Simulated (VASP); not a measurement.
Wanted: the native input for a VASP 6.6.1 run.

```
Task                   : single point
Functional             : r2SCAN
Potentials or basis    : VASP PAW PBE potentials, release 64 (Li_sv, Mg, B, N)
Cutoff                 : 520 eV
k mesh                 : 8 × 8 × 8
Occupations            : gaussian, width 0.01 eV
Spin                   : no spin polarisation
Dipole correction      : no
Further INCAR settings : ALGO = Normal; EDIFF = 1e-06; NBANDS = 17
```

The system is LiMgBN2.

```
CELL_PARAMETERS angstrom
-1.90377 1.90377 4.47237
1.90377 -1.90377 4.47237
1.90377 1.90377 -4.47237
ATOMIC_POSITIONS crystal
Li 0.25000 0.75000 0.50000
Mg 0.75000 0.25000 0.50000
B 0.50000 0.50000 0.00000
N 0.65089 0.65089 0.00000
N 0.34911 0.34911 0.00000
```

One way to write it, as run:

POSCAR

```
LiMgBN2
1.0
   -1.9037687249      1.9037687249      4.4723703875
    1.9037687249     -1.9037687249      4.4723703875
    1.9037687249      1.9037687249     -4.4723703875
Li Mg B N
1 1 1 2
Direct
    0.2500000000      0.7500000000      0.5000000000
    0.7500000000      0.2500000000      0.5000000000
    0.5000000000      0.5000000000      0.0000000000
    0.6508939408      0.6508939408      0.0000000000
    0.3491060592      0.3491060592      0.0000000000
```

INCAR.step1

```
PREC = Accurate
ENCUT = 520
ISMEAR = 0
SIGMA = 0.01
LREAL = False
LASPH = True
NELM = 60
NBANDS = 17
GGA = PE
ALGO = Normal
EDIFF = 1E-4
LWAVE = True
LCHARG = False
```

INCAR.step2

```
PREC = Accurate
ENCUT = 520
EDIFF = 1E-6
ISMEAR = 0
SIGMA = 0.01
LREAL = False
LASPH = True
NELM = 60
ALGO = Normal
ISIF = 2
LWAVE = False
LCHARG = True
METAGGA = R2SCAN
LMIXTAU = True
LELF = True
LVHAR = True
NBANDS = 17
ISTART = 1
```

KPOINTS

```
regular mesh
0
Gamma
  8 8 8
```

Potentials or basis: VASP PAW PBE potentials, release 64 (Li_sv, Mg, B, N).

Launch:

```console
$ cat potpaw_PBE.64/Li_sv/POTCAR potpaw_PBE.64/Mg/POTCAR potpaw_PBE.64/B/POTCAR potpaw_PBE.64/N/POTCAR > POTCAR
$ cp INCAR.step1 INCAR
$ mpirun -np 1 vasp_std > vasp.out
$ cp INCAR.step2 INCAR
$ mpirun -np 1 vasp_std > vasp.out
```

It gave:

- Largest force: 0.477 eV/Å
- Band gap on the k mesh: 2.90 eV (least direct gap 3.84 eV)

Caveat: the PAW data sets were made with another functional, which shifts forces and pressure a little.

Run time: 4.4 min on 1 thread of Intel(R) Xeon(R) 6975P-C (Granite Rapids), with other jobs on the host, peak memory 0.3 GiB.
